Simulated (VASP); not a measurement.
Input of a VASP 6.6.1 run:

POSCAR

```
WSe2
1.0
    3.2799510231      0.0000000000      0.0000000000
   -1.6399755115      2.8405209092      0.0000000000
    0.0000000000      0.0000000000     24.9600000000
Se W
2 1
Direct
    0.6666666667      0.3333333333      0.2998678573
    0.6666666667      0.3333333333      0.4339519479
    0.3333333333      0.6666666667      0.3668896259
```

File INCAR.step1:

```
ALGO = Normal
DIPOL = 0.5 0.5 0.367
EDIFF = 1E-5
ENCUT = 440
GGA = PE
GGA_COMPAT = F
IDIPOL = 3
ISMEAR = 0
LASPH = T
LCHARG = F
LDIPOL = T
LREAL = F
LWAVE = T
NBANDS = 20
NELM = 120
NELMDL = -8
PREC = Accurate
SIGMA = 0.04
```

File INCAR.step2:

```
ALGO = Normal
DIPOL = 0.5 0.5 0.367
EDIFF = 1E-6
ENCUT = 440
GGA_COMPAT = F
IDIPOL = 3
ISIF = 2
ISMEAR = 0
ISTART = 1
LASPH = T
LCHARG = F
LDIPOL = T
LMIXTAU = T
LREAL = F
LWAVE = F
METAGGA = R2SCAN
NBANDS = 20
NELM = 120
PREC = Accurate
SIGMA = 0.04
```

The input KPOINTS:

```
k-points
0
Gamma
  12 12 1
```

Potentials or basis: VASP PAW PBE potentials, release 64 (Se, W_sv).

Command:

```sh
$ cat potpaw_PBE.64/Se/POTCAR potpaw_PBE.64/W_sv/POTCAR > POTCAR
$ cp INCAR.step1 INCAR
$ mpirun -np 1 vasp_std > vasp.out
$ cp INCAR.step2 INCAR
$ mpirun -np 1 vasp_std > vasp.out
```

(1) Predict the band gap on the k mesh.

(2) What does it give for the largest force?

Results:

(1) 1.78 eV.

(2) 0.053 eV/Å.

Caveat: the PAW data sets were made with another functional, which shifts forces and pressure a little; spin-orbit coupling is left out, which moves the levels of the heavy elements.

Cost: the r2SCAN single point behind this (3 atoms in its input) took 5.4 min (wall time) on one MPI rank of Intel Xeon 8481C. The host was shared, so the time is rough.
